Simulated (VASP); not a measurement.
O: single point with PBE

Crystal: O.

```xyz
1
Lattice="2.0234 0.0000 0.0000 0.0000 2.0234 0.0000 0.0000 0.0000 2.0234" Properties=species:S:1:pos:R:3 pbc="T T T"
O     0.0000    0.0000    0.0000
```

This cell differs from its parent crystal: volume scaled by 1.04.

```yaml
Program: VASP 6.6.1
Task: single point
Functional: PBE
Potentials_or_basis: VASP PAW PBE potentials, release 64 (O)
Cutoff: 520 eV
k_mesh: 18 × 18 × 18
Occupations: fermi-dirac, width 0.03 eV
Spin: no spin polarisation
Dipole_correction: no
Further_INCAR_settings: ALGO = Normal; EDIFF = 1e-06; NBANDS = 9
```

```json
{
  "Pressure": "-6.6 GPa",
  "Band gap on the k mesh": "zero (band 3 reaches 3.98 eV, above the bottom of band 4 at -1.32 eV)"
}
```

Levels at points of the mesh, in eV from the Fermi level:
| k point | band 1 | band 2 | band 3 | band 4 | band 5 | band 6 | band 7 | band 8 |
| --- | --- | --- | --- | --- | --- | --- | --- | --- |
| (0.00, 0.00, 0.00) | -21.72 | 1.01 | 1.01 | 1.01 | 15.46 | 26.79 | 26.79 | 43.59 |
| (0.50, 0.00, 0.00) | -18.55 | -7.71 | 1.92 | 1.92 | 20.65 | 24.71 | 32.52 | 37.26 |
| (0.50, 0.50, 0.00) | -15.79 | -5.22 | -5.22 | 2.68 | 13.68 | 30.19 | 30.19 | 33.95 |
| (0.50, 0.50, 0.50) | -13.34 | -3.38 | -3.38 | -3.38 | 20.74 | 20.74 | 20.74 | 25.39 |

Run time: 3.1 s on 1 thread of Intel(R) Xeon(R) 6975P-C (Granite Rapids) (shared host), peak memory 0.12 GiB.
